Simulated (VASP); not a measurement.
# Sc (P6_3/mmc) in VASP: further runs

The runs below take Sc through single point, relaxation of cell and atoms, with PBEsol.

Program: VASP 6.6.1. These are calculated values, not measurements. Logs are shortened: lines on timing, memory, paths and dates and some standing lists are left out, and cuts for length are marked.

## 1. The cell of the first run

The structure is hexagonal, space group P6_3/mmc (No. 194). The conventional cell has a = 3.274 Å, b = 3.274 Å, c = 5.085 Å, α = 90.00°, β = 90.00°, γ = 120.00°. Sc (site symmetry -6m2) has 12 Sc at 3.17 to 3.27 Å within 4.2 Å.

## 2. Single point, PBEsol

File INCAR:

```
SYSTEM = Sc
ALGO = Normal
EDIFF = 1E-6
ENCUT = 520
GGA = PS
ISIF = 2
ISMEAR = 0
LASPH = .True.
LCHARG = .False.
LREAL = .False.
LWAVE = .False.
NBANDS = 18
NELM = 80
PREC = Accurate
SIGMA = 0.05
```

File KPOINTS:

```
k-points
0
Gamma
  14 14 8
  0 0 0
```

File POSCAR:

```
Sc
1.0
    3.2742928126      0.0000000000      0.0000000000
   -1.6371464063      2.8356207551      0.0000000000
    0.0000000000      0.0000000000      5.0851310177
Sc
2
Direct
    0.3333333333      0.6666666667      0.7500000000
    0.6666666667      0.3333333333      0.2500000000
```

Potentials or basis: VASP PAW PBE potentials, release 64 (Sc_sv).

Launch:

```console
cat potpaw_PBE.64/Sc_sv/POTCAR > POTCAR
mpirun -np 1 vasp_std > vasp.out
```

OUTCAR:

```text
SYSTEM = Sc
   EDIFF = 1E-6
   ENCUT = 520
   GGA = PS
   ISIF = 2
   ISMEAR = 0
   LASPH = .True.
   LREAL = .False.
   NELM = 80
   PREC = Accurate

 ion  position               nearest neighbor table
   1  0.333  0.667  0.750-   2 3.17   2 3.17   2 3.17   2 3.17   2 3.17   2 3.17
   2  0.667  0.333  0.250-   1 3.17   1 3.17   1 3.17   1 3.17   1 3.17   1 3.17

  LATTYP: Found a hexagonal cell.
 ALAT       =     3.2742928126
 C/A-ratio  =     1.5530471185

  Lattice vectors:

 A1 = (   3.2742928126,   0.0000000000,   0.0000000000)
 A2 = (  -1.6371464063,   2.8356207551,   0.0000000000)
 A3 = (   0.0000000000,   0.0000000000,   5.0851310177)

Analysis of symmetry for initial positions (statically):
=====================================================================
 Subroutine PRICEL returns:
 Original cell was already a primitive cell.

 Routine SETGRP: Setting up the symmetry group for a
 hexagonal supercell.

 Subroutine GETGRP returns: Found 24 space group operations
 (whereof 12 operations were pure point group operations)
 out of a pool of 24 trial point group operations.

The static configuration has the point symmetry D_3d.
 The point group associated with its full space group is D_6h.

Analysis of symmetry for dynamics (positions and initial velocities):
=====================================================================
 Subroutine PRICEL returns:
 Original cell was already a primitive cell.

 Routine SETGRP: Setting up the symmetry group for a
 hexagonal supercell.

 Subroutine GETGRP returns: Found 24 space group operations
 (whereof 12 operations were pure point group operations)
 out of a pool of 24 trial point group operations.

The dynamic configuration has the point symmetry D_3d.
 The point group associated with its full space group is D_6h.

 Subroutine INISYM returns: Found 24 space group operations
 (whereof 12 operations are pure point group operations),
 and found     1 'primitive' translations

----------------------------------------------------------------------------------------

                                     Primitive cell

  volume of cell :      47.2137

  direct lattice vectors                    reciprocal lattice vectors
     3.274292813  0.000000000  0.000000000     0.305409460  0.176328234  0.000000000
    -1.637146406  2.835620755  0.000000000     0.000000000  0.352656468  0.000000000
     0.000000000  0.000000000  5.085131018     0.000000000  0.000000000  0.196651767

  length of vectors
     3.274292813  3.274292813  5.085131018     0.352656468  0.352656468  0.196651767

  position of ions in fractional coordinates (direct lattice)
     0.333333333  0.666666667  0.750000000
     0.666666667  0.333333333  0.250000000

  ion indices of the primitive-cell ions
   primitive index   ion index
                 1           1
                 2           2

----------------------------------------------------------------------------------------

 KPOINTS: k-points

Automatic generation of k-mesh.
 Grid dimensions read from file:
 generate k-points for:   14   14    8

 Generating k-lattice:

  Cartesian coordinates                     Fractional coordinates (reciprocal lattice)
     0.021814961  0.012594874  0.000000000     0.071428571  0.000000000  0.000000000
     0.000000000  0.025189748  0.000000000     0.000000000  0.071428571  0.000000000
     0.000000000  0.000000000  0.024581471     0.000000000  0.000000000  0.125000000

  Length of vectors
     0.025189748  0.025189748  0.024581471

  Shift w.r.t. Gamma in fractional coordinates (k-lattice)
     0.000000000  0.000000000  0.000000000

 Subroutine IBZKPT returns following result:
 ===========================================

 Found    120 irreducible k-points:

 Following reciprocal coordinates:
            Coordinates               Weight
  0.000000  0.000000  0.000000      1.000000
  0.071429  0.000000  0.000000      6.000000
  0.142857  0.000000  0.000000      6.000000
  0.214286  0.000000  0.000000      6.000000
  0.285714  0.000000  0.000000      6.000000
  0.357143  0.000000  0.000000      6.000000
[... 16 lines left out ...]
  0.285714  0.285714  0.000000      6.000000
  0.357143  0.285714  0.000000      6.000000
 [... further k-points ...]
   k-points           NKPTS =    120   k-points in BZ     NKDIM =    120   number of bands    NBANDS=     18
   number of dos      NEDOS =    301   number of ions     NIONS =      2
   total plane-waves  NPLWV =  23040
   dimension x,y,z NGX =    24 NGY =   24 NGZ =   40
   dimension x,y,z NGXF=    48 NGYF=   48 NGZF=   80
   ions per type =               2
   NGX,Y,Z   is equivalent  to a cutoff of  12.19, 12.19, 13.08 a.u.
   NGXF,Y,Z  is equivalent  to a cutoff of  24.37, 24.37, 26.15 a.u.
 SYSTEM =  Sc
   PREC   = accura    normal or accurate (medium, high low for compatibility)
   ISTART =      0    job   : 0-new  1-cont  2-samecut
   ICHARG =      2    charge: 1-file 2-atom 10-const
   ISPIN  =      1    spin polarized calculation?
   LNONCOLLINEAR =      F non collinear calculations
   LSORBIT =      F    spin-orbit coupling
   LASPH  =      T    aspherical Exc in radial PAW
   ENCUT  =  520.0 eV  38.22 Ry    6.18 a.u.   6.09  6.09  9.45*2*pi/ulx,y,z
   NELM   =     80;   NELMIN=  2; NELMDL= -5     # of ELM steps
   EDIFF  = 0.1E-05   stopping-criterion for ELM
   LREAL  =      F    real-space projection
   EDIFFG = 0.1E-04   stopping-criterion for IOM
   NSW    =      0    number of steps for IOM
   IBRION =     -1    ionic relax: 0-MD 1-quasi-New 2-CG
   NFREE  =      0    steps in history (QN), initial steepest desc. (CG)
   ISIF   =      2    stress and relaxation
   ISYM   =      2    0-nonsym 1-usesym 2-fastsym
   POTIM  = 0.5000    time-step for ionic-motion
   TEBEG  =    0.0;   TEEND  =   0.0 temperature during run
   PSTRESS=    0.0 pullay stress
   NELECT =      22.0000    total number of electrons
   NUPDOWN=      -1.0000    fix difference up-down
   EMIN   =  10.00;   EMAX   =-10.00  energy-range for DOS
   EFERMI =   0.00;   METHOD = LEGACY
   ISMEAR =     0;   SIGMA  =   0.05  broadening in eV -4-tet -1-fermi 0-gaus
   EFERMI_NEDOS =   21; number of points for ismear=-14 and -15
   IALGO  =     38    algorithm
   IMIX   =      4    mixing-type and parameters
     AMIX     =   0.40;   BMIX     =  1.00
     AMIX_MAG =   1.60;   BMIX_MAG =  1.00
  volume/ion in A,a.u.               =      23.61       159.31
  Fermi-wavevector in a.u.,A,eV,Ry     =   1.269189  2.398420 21.916834  1.610842
  Thomas-Fermi vector in A             =   2.402244
   LORBIT       =      0    0 simple, 1 ext, 2 COOP (PROOUT), +10 PAW based schemes
   GGA     = PS    functional components
   LHFCALC =     F    Hartree Fock is set to
   AEXX    =    0.0000 exact exchange contribution
   IVDW    =     0    specifies the selected vdW correction
   LEPSILON=     F    determine dielectric tensor
   LRPA    =     F    only Hartree local field effects (RPA)
 non-spin polarized calculation
 Gauss-broadening in eV      SIGMA  =   0.05
  energy-cutoff  :      520.00
  volume of cell :       47.21
 maximum number of plane-waves:      1292
   NGX = 13   NGY = 13   NGZ = 19

 number of electron      22.0000008 magnetization

 Free energy of the ion-electron system (eV)
  ---------------------------------------------------
  ext. energy  EPLUGINS =         0.00000000
  ---------------------------------------------------
  free energy    TOTEN  =       -13.21426948 eV

  energy without entropy =      -13.21029832  energy(sigma->0) =      -13.21228390

 E-fermi :   3.8325     XC(G=0): -10.1671

 val. band max:        3.8317375174   @ k =   0.2143   0.0000   0.2500
 cond. band min:       3.8440014335   @ k =   0.2143   0.0000   0.0000
 fundamental gap:      0.0122639161
 Fermi energy:         3.8324646167

 k-point     1 :       0.0000    0.0000    0.0000
  band No.  band energies     occupation
      1     -45.2644      2.00000
      2     -45.1762      2.00000
      3     -24.2277      2.00000
      4     -23.8258      2.00000
      5     -23.8258      2.00000
      6     -23.7471      2.00000
[... 10 lines left out ...]
     17       6.2204      0.00000
     18       6.2204      0.00000

 k-point     2 :       0.0714    0.0000    0.0000
  band No.  band energies     occupation
      1     -45.2615      2.00000
      2     -45.1752      2.00000
      3     -24.2199      2.00000
      4     -23.8407      2.00000
      5     -23.8310      2.00000
      6     -23.7629      2.00000
[... 10 lines left out ...]
     17       6.1254      0.00000
     18       6.1467      0.00000

 k-point     3 :       0.1429    0.0000    0.0000
  band No.  band energies     occupation
      1     -45.2532      2.00000
      2     -45.1727      2.00000
      3     -24.1971      2.00000
      4     -23.8825      2.00000
      5     -23.8453      2.00000
      6     -23.8062      2.00000
[... 10 lines left out ...]
     17       6.1738      0.00000
     18       6.2442      0.00000

 k-point     4 :       0.2143    0.0000    0.0000
  band No.  band energies     occupation
      1     -45.2408      2.00000
      2     -45.1694      2.00000
      3     -24.1618      2.00000
      4     -23.9436      2.00000
      5     -23.8671      2.00000
      6     -23.8652      2.00000
[... 375 lines left out ...]
      4     -24.0144      2.00000
      5     -23.9782      2.00000
      6     -23.9720      2.00000
[... 10 lines left out ...]
     17       7.8189      0.00000
     18       7.9248      0.00000

 k-point    23 :       0.2857    0.2857    0.0000
  band No.  band energies     occupation
      1     -45.1858      2.00000
      2     -45.1696      2.00000
      3     -24.0811      2.00000
      4     -24.0202      2.00000
      5     -23.9718      2.00000
      6     -23.9687      2.00000
[... 10 lines left out ...]
     17       7.8225      0.00000
     18       7.8977      0.00000

 k-point    24 :       0.3571    0.2857    0.0000
  band No.  band energies     occupation
      1     -45.1800      2.00000
      2     -45.1729      2.00000
      3     -24.0833      2.00000
      4     -23.9986      2.00000
      5     -23.9973      2.00000
      6     -23.9443      2.00000
[... 10 lines left out ...]
     17       7.7113      0.00000
     18       7.8863      0.00000

 [... further k-points ...]

------------------------ aborting loop because EDIFF is reached ----------------------------------------

  FORCE on cell =-STRESS in cart. coord.  units (eV):
  Direction    XX          YY          ZZ          XY          YZ          ZX
  --------------------------------------------------------------------------------------
  -------------------------------------------------------------------------------------
  Total        0.0192477      0.0192477     -0.0236542      0.0000000      0.0000000      0.0000000
  in kB        0.6531640      0.6531640     -0.8026970      0.0000000      0.0000000      0.0000000
  external PRESSURE =       0.1678770 kB  Pullay stress =       0.0000000 kB

 VOLUME and BASIS-vectors are now :
 -----------------------------------------------------------------------------
  energy-cutoff  :      520.00
  volume of cell :       47.21
      direct lattice vectors                 reciprocal lattice vectors
     3.274292813  0.000000000  0.000000000     0.305409460  0.176328234  0.000000000
    -1.637146406  2.835620755  0.000000000     0.000000000  0.352656468  0.000000000
     0.000000000  0.000000000  5.085131018     0.000000000  0.000000000  0.196651767

 POSITION                                       TOTAL-FORCE (eV/Angst)
 -----------------------------------------------------------------------------------
     -0.00000      1.89041      3.81385         0.000000     -0.000000      0.000000
      1.63715      0.94521      1.27128        -0.000000      0.000000      0.000000
 -----------------------------------------------------------------------------------
    total drift:                                0.000000     -0.000000      0.000000

  FREE ENERGIE OF THE ION-ELECTRON SYSTEM (eV)
  ---------------------------------------------------
  free  energy   TOTEN  =       -13.2142694815 eV

  energy  without entropy=      -13.2102983176  energy(sigma->0) =      -13.21228390
```

It took 67 s on 1 thread of Intel Xeon Platinum 8259CL at 2.50GHz (Skylake/Cascade Lake), shared host; peak memory 0.21 GiB.

Results:

```
Free energy            : -13.2143 eV
Pressure               : 0.0 GPa
Band gap on the k mesh : zero (bands 11 and 12 overlap by 1.58 eV)
```

Caveat: the PAW data sets were made with another functional, which shifts forces and pressure a little.

(Part 1 of 2 ends here.)
